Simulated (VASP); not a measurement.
# Y2SiClF (P3m1) in VASP: notebook

The runs below take Y2SiClF through single point, relaxation of cell and atoms, with PBE.

Everything below comes from runs of VASP 6.6.1. Logs are shortened: lines on timing, memory, paths and dates and some standing lists are left out, and cuts for length are marked.

## Step 1: The cell of the first run

The structure is trigonal, space group P3m1 (No. 156). The conventional cell has a = 4.019 Å, b = 4.019 Å, c = 8.701 Å, α = 90.00°, β = 90.00°, γ = 120.00°. Y (site symmetry 3m) has 1 F at 2.16 Å within 2.9 Å. Within 3.8 Å of Y (site symmetry 3m) lie 3 Cl at 2.85 Å and 3 Si at 3.20 Å and 3 Y at 3.65 Å. Within 2.0 Å of Si (site symmetry 3m) lie 1 F at 1.52 Å. Within 3.2 Å of Cl (site symmetry 3m) lie 3 Si at 2.38 Å and 3 Y at 2.85 Å and 3 F at 3.11 Å. F (site symmetry 3m) has 1 Si at 1.52 Å within 2.0 Å.

## Step 2: Single point, PBE

Contents of INCAR:

```
SYSTEM = Y2SiClF
PREC = Accurate ; ENCUT = 520
EDIFF = 1E-6 ; ISMEAR = 0
SIGMA = 0.1 ; LREAL = .False.
LASPH = .True. ; NELM = 80
ALGO = Normal ; ISIF = 2
LWAVE = .False. ; LCHARG = .False.
GGA = PE ; NBANDS = 28
```

Contents of KPOINTS:

```
regular mesh
0
Gamma
  6 6 2
  0 0 0
```

Contents of POSCAR:

```
Y2SiClF
1.0
    4.0185000000      0.0000000000      0.0000000000
   -2.0092500000      3.4801230900      0.0000000000
    0.0000000000      0.0000000000      8.7006830300
Y Si Cl F
2 1 1 1
Direct
    0.0000000000      0.0000000000      0.0000000000
    0.3333333300      0.6666666700      0.3238539700
    0.0000000000      0.0000000000      0.5770447000
    0.6666666700      0.3333333300      0.5140930300
    0.0000000000      0.0000000000      0.7515137600
```

Potentials or basis: VASP PAW PBE potentials, release 64 (Y_sv, Si, Cl, F).

Launch:

```console
$ cat potpaw_PBE.64/Y_sv/POTCAR potpaw_PBE.64/Si/POTCAR potpaw_PBE.64/Cl/POTCAR potpaw_PBE.64/F/POTCAR > POTCAR
$ mpirun -np 1 vasp_std > vasp.out
```

OUTCAR:

```text
SYSTEM = Y2SiClF
   PREC = Accurate
   ENCUT = 520
   EDIFF = 1E-6
   ISMEAR = 0
   LREAL = .False.
   LASPH = .True.
   NELM = 80
   ISIF = 2
   GGA = PE

 ion  position               nearest neighbor table
   1  0.000  0.000  0.000-   5 2.16   2 3.65   2 3.65   2 3.65   3 3.68
   2  0.333  0.667  0.324-   4 2.85   4 2.85   4 2.85   3 3.20   3 3.20   3 3.20   1 3.65   1 3.65
                             1 3.65
   3  0.000  0.000  0.577-   5 1.52   4 2.38   4 2.38   4 2.38   2 3.20   2 3.20   2 3.20   1 3.68

   4  0.667  0.333  0.514-   3 2.38   3 2.38   3 2.38   2 2.85   2 2.85   2 2.85
   5  0.000  0.000  0.752-   3 1.52   1 2.16

  LATTYP: Found a hexagonal cell.
 ALAT       =     4.0185000000
 C/A-ratio  =     2.1651569068

  Lattice vectors:

 A1 = (   4.0185000000,   0.0000000000,   0.0000000000)
 A2 = (  -2.0092500000,   3.4801230900,   0.0000000000)
 A3 = (   0.0000000000,   0.0000000000,   8.7006830300)

Analysis of symmetry for initial positions (statically):
=====================================================================
 Subroutine PRICEL returns:
 Original cell was already a primitive cell.

 Routine SETGRP: Setting up the symmetry group for a
 hexagonal supercell.

 Subroutine GETGRP returns: Found  6 space group operations
 (whereof  6 operations were pure point group operations)
 out of a pool of 24 trial point group operations.

The static configuration has the point symmetry C_3v.

Analysis of symmetry for dynamics (positions and initial velocities):
=====================================================================
 Subroutine PRICEL returns:
 Original cell was already a primitive cell.

 Routine SETGRP: Setting up the symmetry group for a
 hexagonal supercell.

 Subroutine GETGRP returns: Found  6 space group operations
 (whereof  6 operations were pure point group operations)
 out of a pool of 24 trial point group operations.

The dynamic configuration has the point symmetry C_3v.

 Subroutine INISYM returns: Found  6 space group operations
 (whereof  6 operations are pure point group operations),
 and found     1 'primitive' translations

----------------------------------------------------------------------------------------

                                     Primitive cell

  volume of cell :     121.6780

  direct lattice vectors                    reciprocal lattice vectors
     4.018500000  0.000000000  0.000000000     0.248849073  0.143673079  0.000000000
    -2.009250000  3.480123090  0.000000000     0.000000000  0.287346158  0.000000000
     0.000000000  0.000000000  8.700683030     0.000000000  0.000000000  0.114933505

  length of vectors
     4.018500000  4.018500004  8.700683030     0.287346159  0.287346158  0.114933505

  position of ions in fractional coordinates (direct lattice)
     0.000000000  0.000000000  0.000000000
     0.333333330  0.666666670  0.323853970
     0.000000000  0.000000000  0.577044700
     0.666666670  0.333333330  0.514093030
     0.000000000  0.000000000  0.751513760

  ion indices of the primitive-cell ions
   primitive index   ion index
                 1           1
                 2           2
                 3           3
                 4           4
                 5           5

----------------------------------------------------------------------------------------

 KPOINTS: regular mesh

Automatic generation of k-mesh.
 Grid dimensions read from file:
 generate k-points for:    6    6    2

 Generating k-lattice:

  Cartesian coordinates                     Fractional coordinates (reciprocal lattice)
     0.041474846  0.023945513  0.000000000     0.166666667  0.000000000  0.000000000
     0.000000000  0.047891026  0.000000000     0.000000000  0.166666667  0.000000000
     0.000000000  0.000000000  0.057466753     0.000000000  0.000000000  0.500000000

  Length of vectors
     0.047891026  0.047891026  0.057466753

  Shift w.r.t. Gamma in fractional coordinates (k-lattice)
     0.000000000  0.000000000  0.000000000

 Subroutine IBZKPT returns following result:
 ===========================================

 Found     14 irreducible k-points:

 Following reciprocal coordinates:
            Coordinates               Weight
  0.000000  0.000000  0.000000      1.000000
  0.166667  0.000000  0.000000      6.000000
  0.333333  0.000000  0.000000      6.000000
  0.500000  0.000000  0.000000      3.000000
  0.166667  0.166667  0.000000      6.000000
  0.333333  0.166667  0.000000     12.000000
  0.333333  0.333333  0.000000      2.000000
  0.000000  0.000000  0.500000      1.000000
  0.166667  0.000000  0.500000      6.000000
  0.333333  0.000000  0.500000      6.000000
  0.500000  0.000000  0.500000      3.000000
  0.166667  0.166667  0.500000      6.000000
  0.333333  0.166667  0.500000     12.000000
  0.333333  0.333333  0.500000      2.000000
   k-points           NKPTS =     14   k-points in BZ     NKDIM =     14   number of bands    NBANDS=     28
   number of dos      NEDOS =    301   number of ions     NIONS =      5
   total plane-waves  NPLWV =  63000
   dimension x,y,z NGX =    30 NGY =   30 NGZ =   70
   dimension x,y,z NGXF=    60 NGYF=   60 NGZF=  140
   ions per type =               2   1   1   1
   NGX,Y,Z   is equivalent  to a cutoff of  12.41, 12.41, 13.38 a.u.
   NGXF,Y,Z  is equivalent  to a cutoff of  24.82, 24.82, 26.75 a.u.
 SYSTEM =  Y2SiClF
   PREC   = accura    normal or accurate (medium, high low for compatibility)
   ISTART =      0    job   : 0-new  1-cont  2-samecut
   ICHARG =      2    charge: 1-file 2-atom 10-const
   ISPIN  =      1    spin polarized calculation?
   LNONCOLLINEAR =      F non collinear calculations
   LSORBIT =      F    spin-orbit coupling
   LASPH  =      T    aspherical Exc in radial PAW
   ENCUT  =  520.0 eV  38.22 Ry    6.18 a.u.   7.47  7.47 16.18*2*pi/ulx,y,z
   NELM   =     80;   NELMIN=  2; NELMDL= -5     # of ELM steps
   EDIFF  = 0.1E-05   stopping-criterion for ELM
   LREAL  =      F    real-space projection
   EDIFFG = 0.1E-04   stopping-criterion for IOM
   NSW    =      0    number of steps for IOM
   IBRION =     -1    ionic relax: 0-MD 1-quasi-New 2-CG
   NFREE  =      0    steps in history (QN), initial steepest desc. (CG)
   ISIF   =      2    stress and relaxation
   ISYM   =      2    0-nonsym 1-usesym 2-fastsym
   POTIM  = 0.5000    time-step for ionic-motion
   TEBEG  =    0.0;   TEEND  =   0.0 temperature during run
   PSTRESS=    0.0 pullay stress
   NELECT =      40.0000    total number of electrons
   NUPDOWN=      -1.0000    fix difference up-down
   EMIN   =  10.00;   EMAX   =-10.00  energy-range for DOS
   EFERMI =   0.00;   METHOD = LEGACY
   ISMEAR =     0;   SIGMA  =   0.10  broadening in eV -4-tet -1-fermi 0-gaus
   EFERMI_NEDOS =   21; number of points for ismear=-14 and -15
   IALGO  =     38    algorithm
   IMIX   =      4    mixing-type and parameters
     AMIX     =   0.40;   BMIX     =  1.00
     AMIX_MAG =   1.60;   BMIX_MAG =  1.00
  volume/ion in A,a.u.               =      24.34       164.22
  Fermi-wavevector in a.u.,A,eV,Ry     =   1.129859  2.135124 17.368939  1.276581
  Thomas-Fermi vector in A             =   2.266554
   LORBIT       =      0    0 simple, 1 ext, 2 COOP (PROOUT), +10 PAW based schemes
   GGA     = PE    functional components
   LHFCALC =     F    Hartree Fock is set to
   AEXX    =    0.0000 exact exchange contribution
   IVDW    =     0    specifies the selected vdW correction
   LEPSILON=     F    determine dielectric tensor
   LRPA    =     F    only Hartree local field effects (RPA)
 non-spin polarized calculation
 Gauss-broadening in eV      SIGMA  =   0.10
  energy-cutoff  :      520.00
  volume of cell :      121.68
 maximum number of plane-waves:      3312
 NGX is ok and might be reduce to    30

 number of electron      40.0000005 magnetization

 Free energy of the ion-electron system (eV)
  ---------------------------------------------------
  ext. energy  EPLUGINS =         0.00000000
  ---------------------------------------------------
  free energy    TOTEN  =       -23.33644608 eV

  energy without entropy =      -23.32130190  energy(sigma->0) =      -23.32887399

 E-fermi :   4.3623     XC(G=0):  -9.1317

 val. band max:        4.2677077116   @ k =   0.3333   0.1667   0.0000
 cond. band min:       4.3885294499   @ k =   0.3333   0.3333   0.5000
 fundamental gap:      0.1208217383
 Fermi energy:         4.3622896763

 k-point     1 :       0.0000    0.0000    0.0000
  band No.  band energies     occupation
      1     -39.2585      2.00000
      2     -38.6250      2.00000
      3     -25.3659      2.00000
      4     -19.2837      2.00000
      5     -19.0820      2.00000
      6     -19.0820      2.00000
[... 20 lines left out ...]
     27       6.4466      0.00000
     28       7.0887      0.00000

 k-point     2 :       0.1667    0.0000    0.0000
  band No.  band energies     occupation
      1     -39.2562      2.00000
      2     -38.6224      2.00000
      3     -25.3623      2.00000
      4     -19.2789      2.00000
      5     -19.1164      2.00000
      6     -19.0902      2.00000
[... 20 lines left out ...]
     27       6.6896      0.00000
     28       6.9615      0.00000

 k-point     3 :       0.3333    0.0000    0.0000
  band No.  band energies     occupation
      1     -39.2518      2.00000
      2     -38.6172      2.00000
      3     -25.3553      2.00000
      4     -19.2704      2.00000
      5     -19.1828      2.00000
      6     -19.1063      2.00000
[... 20 lines left out ...]
     27       7.0789      0.00000
     28       7.4928      0.00000

 k-point     4 :       0.5000    0.0000    0.0000
  band No.  band energies     occupation
      1     -39.2495      2.00000
      2     -38.6146      2.00000
      3     -25.3516      2.00000
      4     -19.2669      2.00000
      5     -19.2153      2.00000
      6     -19.1144      2.00000
[... 268 lines left out ...]
     27       6.9176      0.00000
     28       7.5492      0.00000

 k-point    13 :       0.3333    0.1667    0.5000
  band No.  band energies     occupation
      1     -39.2495      2.00000
      2     -38.6146      2.00000
      3     -25.3516      2.00000
      4     -19.2642      2.00000
      5     -19.1985      2.00000
      6     -19.1320      2.00000
[... 20 lines left out ...]
     27       7.5975      0.00000
     28       8.2604      0.00000

 k-point    14 :       0.3333    0.3333    0.5000
  band No.  band energies     occupation
      1     -39.2484      2.00000
      2     -38.6133      2.00000
      3     -25.3498      2.00000
      4     -19.2609      2.00000
      5     -19.1783      2.00000
      6     -19.1733      2.00000
[... 20 lines left out ...]
     27       7.7052      0.00000
     28       7.9919      0.00000

------------------------ aborting loop because EDIFF is reached ----------------------------------------

  FORCE on cell =-STRESS in cart. coord.  units (eV):
  Direction    XX          YY          ZZ          XY          YZ          ZX
  --------------------------------------------------------------------------------------
  -------------------------------------------------------------------------------------
  Total        4.4675504      4.4675504     12.8905385      0.0000000      0.0000000      0.0000000
  in kB       58.8258371     58.8258373    169.7343408      0.0000000      0.0000000      0.0000000
  external PRESSURE =      95.7953384 kB  Pullay stress =       0.0000000 kB

 VOLUME and BASIS-vectors are now :
 -----------------------------------------------------------------------------
  energy-cutoff  :      520.00
  volume of cell :      121.68
      direct lattice vectors                 reciprocal lattice vectors
     4.018500000  0.000000000  0.000000000     0.248849073  0.143673079  0.000000000
    -2.009250000  3.480123090  0.000000000     0.000000000  0.287346158  0.000000000
     0.000000000  0.000000000  8.700683030     0.000000000  0.000000000  0.114933505

 POSITION                                       TOTAL-FORCE (eV/Angst)
 -----------------------------------------------------------------------------------
      0.00000      0.00000      0.00000         0.000000     -0.000000      1.806514
     -0.00000      2.32008      2.81775         0.000000     -0.000000     -0.133770
      0.00000      0.00000      5.02068         0.000000     -0.000000     -7.338060
      2.00925      1.16004      4.47296        -0.000000      0.000000      0.303141
      0.00000      0.00000      6.53868         0.000000     -0.000000      5.362175
 -----------------------------------------------------------------------------------
    total drift:                               -0.000004      0.000003      0.000446

  FREE ENERGIE OF THE ION-ELECTRON SYSTEM (eV)
  ---------------------------------------------------
  free  energy   TOTEN  =       -23.3364460753 eV

  energy  without entropy=      -23.3213018975  energy(sigma->0) =      -23.32887399
```

Run time: 97 s. Hardware: 1 thread of Intel Xeon 8259CL, shared host; peak memory 0.28 GiB.

What came out:

```yaml
Free_energy: -23.3364 eV
Pressure: 9.6 GPa
Largest_force: 7.338 eV/Å
Band_gap_on_the_k_mesh: zero (bands 20 and 21 overlap by 0.90 eV)
```

Forces on the atoms (eV/Å):
```
Y    0.000  0.000  1.807
Y    0.000  0.000 -0.134
Si   0.000  0.000 -7.338
Cl   0.000  0.000  0.303
F    0.000  0.000  5.362
```

Levels at points of the mesh, in eV from the Fermi level:
| k point | band 17 | band 18 | band 19 | band 20 | band 21 | band 22 | band 23 | band 24 |
| --- | --- | --- | --- | --- | --- | --- | --- | --- |
| (0.00, 0.00, 0.00) | -4.94 | -3.05 | -0.68 | -0.42 | -0.42 | 1.00 | 1.37 | 1.37 |
| (0.50, 0.00, 0.00) | -2.99 | -1.09 | -0.70 | -0.10 | 0.75 | 0.87 | 1.51 | 2.01 |
| (0.00, 0.00, 0.50) | -4.84 | -3.05 | -0.94 | -0.44 | -0.44 | 1.12 | 1.33 | 1.33 |
| (0.50, 0.00, 0.50) | -2.97 | -1.15 | -0.70 | -0.18 | 0.77 | 0.88 | 1.63 | 1.96 |

Caveat: the k points lie up to 0.36 Å⁻¹ apart, too coarse for converged energies and pressures of a metal; forces of over 1 eV/Å act on the atoms, so gaps and moduli don't describe the material at rest.

(Part 1 of 2 ends here.)

The gap in the log of VASP goes by the Fermi energy; the results here count the filled bands.